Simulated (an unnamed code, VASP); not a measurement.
# ZnSeS in VASP and in the unnamed code

File INCAR:

```
SYSTEM = ZnSeS
PREC = Accurate
ENCUT = 600
EDIFF = 1E-6
ISMEAR = 0
SIGMA = 0.1
LREAL = .False.
LASPH = .True.
NELM = 60
ALGO = Normal
ISIF = 3
LWAVE = .False.
LCHARG = .False.
GGA = PE
IBRION = 2
NSW = 90
EDIFFG = -0.04
```

File KPOINTS:

```
Automatic mesh
0
Gamma
  4 4 2
  0 0 0
```

The input POSCAR:

```
ZnSeS
1.0
    4.0477335673      0.0000000000      0.0000000000
    1.9284767919      4.7644515217      0.0000000000
    0.5993345591      1.7105707474      7.6202578288
Zn Se S
2 2 2
Direct
    0.5178585013      0.9609200420      0.9517272887
    0.6054147784      0.4393813473      0.4439185171
    0.4924580947      0.4883652729      0.1366989569
    0.4310054760      0.0284577618      0.6384171539
    0.9171143267      0.0829666412      0.0776658771
    0.0361488228      0.4999089349      0.5849055396
```

Input for the unnamed code:

```yaml
crystal:
  lattice:
    - [4.0477335673, 0.0, 0.0]
    - [1.9284767919, 4.7644515217, 0.0]
    - [0.5993345591, 1.7105707474, 7.6202578288]
  atoms:
    - { symbol: Zn, position: [0.5178585013, 0.960920042, 0.9517272887] }
    - { symbol: Zn, position: [0.6054147784, 0.4393813473, 0.4439185171] }
    - { symbol: Se, position: [0.4924580947, 0.4883652729, 0.1366989569] }
    - { symbol: Se, position: [0.431005476, 0.0284577618, 0.6384171539] }
    - { symbol: S, position: [0.9171143267, 0.0829666412, 0.0776658771] }
    - { symbol: S, position: [0.0361488228, 0.4999089349, 0.5849055396] }
basis:
  ecutwfc: 420
kpoints:
  mp_grid: { grid: [4, 4, 2] }
hamiltonian:
  xc: pbe
scf:
  occupations: { method: gaussian, width: 0.1 }
  lower_state_search: "off"
output:
  forces: true
  stress: true
  eigenvalues: true
relax:
  adjacent_minimum: "off"
  f_tol: 0.04
  max_steps: 70
  cell: { stress_tol: 0.4 }
```

Change from the starting cell: the structure that the rattled cell fell into.

Alike in both runs: task relaxation of cell and atoms; functional PBE; k mesh 4 × 4 × 2; occupations gaussian, width 0.1 eV; no spin polarisation.

|  | VASP | unnamed code |
| --- | --- | --- |
| version | VASP 6.6.1 | unnamed code |
| potentials or method | VASP PAW PBE potentials, release 64 (Zn, Se, S), cutoff 600 eV | scalar-relativistic, plane waves, PAW |
| valence electrons in the cell | 48 | 68 |

|  | VASP | unnamed code | unnamed code less VASP |
| --- | --- | --- | --- |
| gap on the k mesh at the Fermi level, each at its own relaxed structure (eV) | 0.92 | 0.93 | +0.013 |
| relaxed volume (Å³/atom) | 25.58 | 25.49 | -0.093 |
| relaxed length of the cell vector where the two differ most in proportion (Å) | 5.458 | 5.434 | -0.0234 |

VASP's potentials hold 48 valence electrons a cell and the unnamed code's 68, so a difference there can come from the potentials and not from the codes.

Cost of the runs:

- unnamed code: 45 s of wall time on 1 thread of an Intel Xeon Gold 6455B (Sapphire Rapids), started by `dft run input.yaml --threads 1 --pin off --max-ram 2560MiB --backend cpu --events-out ev --progress --plain --runs-dir out`.

Each time is that of a single run on a shared host, so it is rough. The unnamed code's time covers its whole relaxation, of 6 steps. The unnamed code was a development build.
